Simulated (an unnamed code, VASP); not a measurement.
**Two plane-wave programs on Si23H4O48**

```
Si O H
1.0
     9.83160    0.00000    0.00000
    -4.91580    8.51441    0.00000
     0.00000    0.00000   10.81820
Si O H
23 48 4
Direct
  0.26684 0.00098 0.16347
  0.00285 0.27037 0.33570
  0.23061 0.23541 0.00010
  0.26535 0.99775 0.66365
  0.99321 0.26636 0.83503
  0.23231 0.22851 0.50175
  0.26828 0.50274 0.16721
  0.99978 0.76761 0.33315
  0.23386 0.73303 0.99665
  0.99892 0.76669 0.83271
  0.23443 0.73561 0.49762
  0.76924 0.00430 0.16724
  0.49845 0.26709 0.33264
  0.72664 0.23202 0.00030
  0.76572 0.00123 0.66690
  0.49457 0.26577 0.83203
  0.73277 0.23381 0.49924
  0.76517 0.50083 0.16730
  0.50119 0.77037 0.33205
  0.73508 0.73690 0.00121
  0.76319 0.49956 0.66634
  0.50465 0.76921 0.83163
  0.73275 0.73549 0.49969
  0.06877 0.20662 0.44624
  0.29612 0.36583 0.10991
  0.14021 0.43474 0.27866
  0.20246 0.06990 0.05539
  0.36238 0.29444 0.39136
  0.43070 0.13842 0.22135
  0.06543 0.20987 0.94571
  0.30388 0.35177 0.61665
  0.13567 0.42902 0.77808
  0.19971 0.05743 0.54993
  0.35846 0.29582 0.88797
  0.42848 0.13645 0.72173
  0.06790 0.70632 0.44383
  0.29912 0.86841 0.10315
  0.13683 0.93004 0.27352
  0.20408 0.56985 0.05801
  0.36398 0.79940 0.38658
  0.43429 0.64068 0.22152
  0.06775 0.70498 0.94236
  0.29936 0.86433 0.60902
  0.13503 0.93004 0.77389
  0.20585 0.56995 0.55544
  0.35939 0.78706 0.88338
  0.45745 0.64843 0.71430
  0.56833 0.20467 0.44119
  0.79072 0.36288 0.10970
  0.63447 0.43318 0.27686
  0.70322 0.06912 0.05732
  0.86583 0.29920 0.39139
  0.93374 0.14158 0.22412
  0.56175 0.20462 0.94369
  0.79140 0.36227 0.61097
  0.63035 0.43231 0.77517
  0.70537 0.06909 0.55548
  0.85400 0.29271 0.88822
  0.93076 0.13663 0.72449
  0.56846 0.70787 0.44230
  0.79902 0.86851 0.11014
  0.63944 0.93563 0.27729
  0.70548 0.57144 0.05743
  0.86379 0.79712 0.38999
  0.93059 0.63562 0.22438
  0.56975 0.70901 0.94538
  0.79447 0.86456 0.61073
  0.63681 0.93933 0.77827
  0.70413 0.56993 0.55610
  0.86338 0.79661 0.88968
  0.92852 0.63351 0.72462
  0.45230 0.54777 0.72534
  0.22975 0.35611 0.67555
  0.30280 0.58497 0.59564
  0.11918 0.47220 0.71744
```

Alike in both runs: task single point; functional PBE; dispersion D3(BJ); k mesh 1 × 1 × 1; occupations gaussian, width 0.02 eV; no spin polarisation.

```csv
,VASP,unnamed code
version,VASP 6.6.1,unnamed code
potentials or method,"VASP PAW PBE potentials, release 64 (Si, O, H)","scalar-relativistic, plane waves, PAW"
plane-wave cutoff (eV),520,420
valence electrons in the cell,384,384
```

|  | VASP | unnamed code | unnamed code less VASP |
| --- | --- | --- | --- |
| gap on the k mesh at the Fermi level (eV) | 5.67 | 5.67 | +0.001 |
| least direct gap on the mesh (eV) | 5.67 | 5.67 | +0.001 |

Time and hardware:

|  | VASP | unnamed code |
| --- | --- | --- |
| wall time | not given | 1.9 s |
| run on | 1 core | 4 threads |
| processor | Intel Xeon 6975P-C (Granite Rapids) | AMD EPYC 9R45 (Zen 5) |
| launch command | `mpirun -np 1 vasp_gam > vasp.out` | `dft run input.yaml --threads 4 --pin off --max-ram 16384MiB --backend cpu --events-out ev --progress --plain --runs-dir out` |

Each time is that of a single run on a host shared with other jobs, which can slow it. A time includes anything else that the run computed. The unnamed code was a development build.
